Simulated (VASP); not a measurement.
Set up this calculation in VASP 6.6.1, as the native input.

* Task: single point
* Functional: PBEsol
* Potentials or basis: VASP PAW PBE potentials, release 64 (Al)
* Cutoff: 500 eV
* k mesh: 14 × 14 × 7
* Occupations: fermi-dirac, width 0.15 eV
* Spin: no spin polarisation
* Dipole correction: no
* Further INCAR settings: ALGO = Normal; EDIFF = 1e-06; NBANDS = 10

The structure of Al lies in POSCAR:

```
Al
1.0
    2.7937056477      0.0000000000      0.0000000000
   -1.3968528288      2.4194200615      0.0000000000
    0.0000000000      0.0000000000      4.9323960632
Al
2
Direct
    0.6666666667      0.3333333333      0.7500000000
    0.3333333333      0.6666666667      0.2500000000
```

This isn't the form of Al at room conditions, which is fcc.

One way to write it, as run:

INCAR

```
SYSTEM = Al
PREC     = Accurate       ! precision mode
ENCUT    = 500            ! plane-wave cutoff, eV
EDIFF    = 1E-6           ! SCF threshold, eV
ISMEAR   = -1             ! smearing method
SIGMA    = 0.15           ! smearing width, eV
LREAL    = .False.        ! projectors in reciprocal space
LASPH    = .True.         ! aspherical terms in the spheres
NELM     = 120            ! most SCF steps
ALGO     = Normal         ! electronic algorithm
ISIF     = 2              ! what is computed and relaxed
LWAVE    = .False.        ! write WAVECAR
LCHARG   = .False.        ! write CHGCAR
GGA      = PS             ! functional
NBANDS   = 10             ! bands
GGA_COMPAT= .False.
```

KPOINTS

```
regular mesh
0
Gamma
  14 14 7
  0 0 0
```

Potentials or basis: VASP PAW PBE potentials, release 64 (Al).

Launch:

```sh
$ cat potpaw_PBE.64/Al/POTCAR > POTCAR
$ mpirun -np 1 vasp_std > vasp.out
```

Results of the run:

```yaml
Pressure: -0.9 GPa
Band_gap_on_the_k_mesh: zero (bands 3 and 4 overlap by 5.27 eV)
```

Caveat: the PAW data sets were made with another functional, which shifts forces and pressure a little.

It took 14 s on 1 thread of Intel Xeon 8481C (shared host), peak memory 0.15 GiB.
